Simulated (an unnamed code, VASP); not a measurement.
**Two plane-wave programs on NbC**

INCAR

```
SYSTEM = NbC
PREC = Accurate
ENCUT = 600
EDIFF = 1E-7
ISMEAR = -1
SIGMA = 0.08
LREAL = .False.
LASPH = .True.
NELM = 120
ALGO = Normal
ISIF = 3
LWAVE = .False.
LCHARG = .False.
GGA = CA
IBRION = 2
NSW = 100
EDIFFG = -0.002
GGA_COMPAT = .False.
NELMIN = 4
```

File KPOINTS:

```
regular mesh
0
Gamma
  14 14 14
  0 0 0
```

File POSCAR:

```
NbC
1.0
    0.0000000000      2.2345500000      2.2345500000
    2.2345500000      0.0000000000      2.2345500000
    2.2345500000      2.2345500000      0.0000000000
Nb C
1 1
Direct
    0.0000000000      0.0000000000      0.0000000000
    0.5000000000      0.5000000000      0.5000000000
```

Input for the unnamed code:

```yaml
crystal:
  lattice:
    - [0.0, 2.23455, 2.23455]
    - [2.23455, 0.0, 2.23455]
    - [2.23455, 2.23455, 0.0]
  atoms:
    - { symbol: Nb, position: [0.0, 0.0, 0.0] }
    - { symbol: C, position: [0.5, 0.5, 0.5] }
kpoints:
  mp_grid: { grid: [14, 14, 14] }
scf:
  occupations: { method: fermi_dirac, width: 0.08 }
hamiltonian:
  xc: lda
  pseudopotentials: { kind: paw }
relax:
  f_tol: 0.002
  max_steps: 80
  cell: {}
output:
  forces: true
  stress: true
```

Alike in both runs: task relaxation of cell and atoms; functional LDA; k mesh 14 × 14 × 14; occupations fermi-dirac, width 0.08 eV; no spin polarisation.

|  | VASP | unnamed code |
| --- | --- | --- |
| version | VASP 6.6.1 | unnamed code |
| potentials or method | VASP PAW LDA potentials, release 64 (Nb_sv, C) | PAW with the unnamed code's default frozen-core files, scalar-relativistic |
| plane-wave cutoff (eV) | 600 | 420 |
| valence electrons in the cell | 17 | 17 |

The unnamed code gave:

| Item | Value |
| --- | --- |
| relaxed volume (Å³/atom) | 10.85 |
| relaxed length of the cell vector where the two differ most in proportion (Å) | 3.131 |

Question: Which values does VASP return?

Answer: Relaxed volume (Å³/atom): 10.84; relaxed length of the cell vector where the two differ most in proportion (Å): 3.130.

LDA's correlation is that of Perdew and Zunger in VASP and of Perdew and Wang (1992) in the unnamed code.

Run times:

|  | unnamed code | VASP |
| --- | --- | --- |
| wall time | 5.8 s | not given |
| run on | 2 threads | 1 core |
| processor | Intel Xeon 6975P-C (Granite Rapids) | Intel Xeon 8259CL |
| launch command | `dft run input.yaml --threads 2 --pin off --max-ram 5120MiB --backend cpu --events-out ev --progress --plain --runs-dir out` | `mpirun -np 1 vasp_std > vasp.out` |

Each time is that of a single run on a shared host, so it is rough. The unnamed code's time covers its whole relaxation, of 7 steps. The unnamed code was a development build.
